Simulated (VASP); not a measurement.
A run of VASP 6.6.1 is set up as follows.

POSCAR

```
Al2Cu
1.0
    4.0880282815      0.0000000000      0.0000000000
    0.0000000000      4.0880282815      0.0000000000
    0.0000000000      0.0000000000      2.8513253939
Al Cu
2 1
Direct
    0.5000000000      0.0000000000      0.5000000000
    0.0000000000      0.5000000000      0.5000000000
   -0.0259455194     -0.0259455194     -0.0526071140
```

Contents of INCAR.step1:

```
SYSTEM = Al2Cu
PREC     = Accurate       ! precision mode
ENCUT    = 520            ! plane-wave cutoff, eV
ISMEAR   = 0              ! smearing method
SIGMA    = 0.15           ! smearing width, eV
LREAL    = .FALSE.        ! projectors in reciprocal space
LASPH    = .TRUE.         ! aspherical terms in the spheres
NELM     = 60             ! most SCF steps
NBANDS   = 16             ! bands
GGA      = PE             ! functional
ALGO     = Normal         ! electronic algorithm
EDIFF    = 1E-4           ! SCF threshold, eV
LWAVE    = .TRUE.         ! write WAVECAR
LCHARG   = .FALSE.        ! write CHGCAR
```

INCAR.step2

```
SYSTEM = Al2Cu
PREC     = Accurate       ! precision mode
ENCUT    = 520            ! plane-wave cutoff, eV
EDIFF    = 1E-6           ! SCF threshold, eV
ISMEAR   = 0              ! smearing method
SIGMA    = 0.15           ! smearing width, eV
LREAL    = .FALSE.        ! projectors in reciprocal space
LASPH    = .TRUE.         ! aspherical terms in the spheres
NELM     = 60             ! most SCF steps
ALGO     = Normal         ! electronic algorithm
ISIF     = 2              ! what is computed and relaxed
LWAVE    = .FALSE.        ! write WAVECAR
LCHARG   = .TRUE.         ! write CHGCAR
METAGGA  = R2SCAN         ! meta-GGA
LMIXTAU  = .TRUE.       
LELF     = .TRUE.         ! ELF
LVHAR    = .TRUE.       
NBANDS   = 16             ! bands
ISTART   = 1
```

File KPOINTS:

```
regular mesh
0
G
  12 12 16
  0 0 0
```

Potentials or basis: VASP PAW PBE potentials, release 64 (Al, Cu).

Run with:

```console
$ cat potpaw_PBE.64/Al/POTCAR potpaw_PBE.64/Cu/POTCAR > POTCAR
$ cp INCAR.step1 INCAR
$ mpirun -np 1 vasp_std > vasp.out
$ cp INCAR.step2 INCAR
$ mpirun -np 1 vasp_std > vasp.out
```

(1) What does it give for the band gap on the k mesh?

(2) What does it give for the largest force?

(3) Estimate the pressure.

Results:

(1) zero (an odd number of electrons rules out a gap without spin polarisation).

(2) 1.515 eV/Å.

(3) 1.5 GPa.

Caveat: the cell differs from its parent crystal (atom 3 (Cu) moved by (-0.150, -0.150) A along [1 1 0] and z); the PAW data sets were made with another functional, which shifts forces and pressure a little.

The r2SCAN single point behind this (3 atoms in its input) took 12 min (wall time) on one MPI rank of Intel Xeon 6975P-C (Granite Rapids). The host was shared with other jobs.
